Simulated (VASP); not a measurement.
Write the native input for VASP 6.6.1 that does the following.

- Task: electric field gradients
- Functional: PBE
- Potentials or basis: VASP PAW PBE potentials, release 64 (Ge_d)
- Cutoff: 410 eV
- k mesh: 12 × 12 × 12
- Occupations: fermi-dirac, width 0.05 eV
- Spin: no spin polarisation
- Dipole correction: no
- Further INCAR settings: ALGO = Normal; EDIFF = 1e-08; NBANDS = 13

The structure of Ge lies in POSCAR:

```
Ge
1.0
   -1.6084200000      1.6084200000      1.8731800000
    1.6084200000     -1.6084200000      1.8731800000
    1.6084200000      1.6084200000     -1.8731800000
Ge
1
Direct
    0.5000000000      0.5000000000      0.0000000000
```

These files were run (other wordings do the same):

INCAR

```
PREC     = Accurate       # precision mode
ENCUT    = 410            # plane-wave cutoff, eV
EDIFF    = 1E-8           # SCF threshold, eV
ISMEAR   = -1             # smearing method
SIGMA    = 0.05           # smearing width, eV
LREAL    = F              # projectors in reciprocal space
LASPH    = T              # aspherical terms in the spheres
NELM     = 120            # most SCF steps
ALGO     = Normal         # electronic algorithm
ISIF     = 2              # what is computed and relaxed
LWAVE    = F              # write WAVECAR
LCHARG   = F              # write CHGCAR
GGA      = PE             # functional
LEFG     = T            
NBANDS   = 13             # bands
GGA_COMPAT= F
```

KPOINTS

```
regular mesh
0
Gamma
  12 12 12
```

Potentials or basis: VASP PAW PBE potentials, release 64 (Ge_d).

Run with:

```sh
$ cat potpaw_PBE.64/Ge_d/POTCAR > POTCAR
$ mpirun -np 1 vasp_std > vasp.out
```

Results of the run:

- Pressure: 0.2 GPa
- Band gap on the k mesh: zero (bands 7 and 8 overlap by 11.31 eV)
- Largest electric field gradient by atom: Ge -16.7 V/Å²

Caveat: without QUAD_EFG the Cq values of the log hold for a quadrupole moment of 1 mb, not for the nuclei.

Run time: 20 s on 1 thread of Intel Xeon 8481C, with other jobs on the host, peak memory 0.14 GiB.
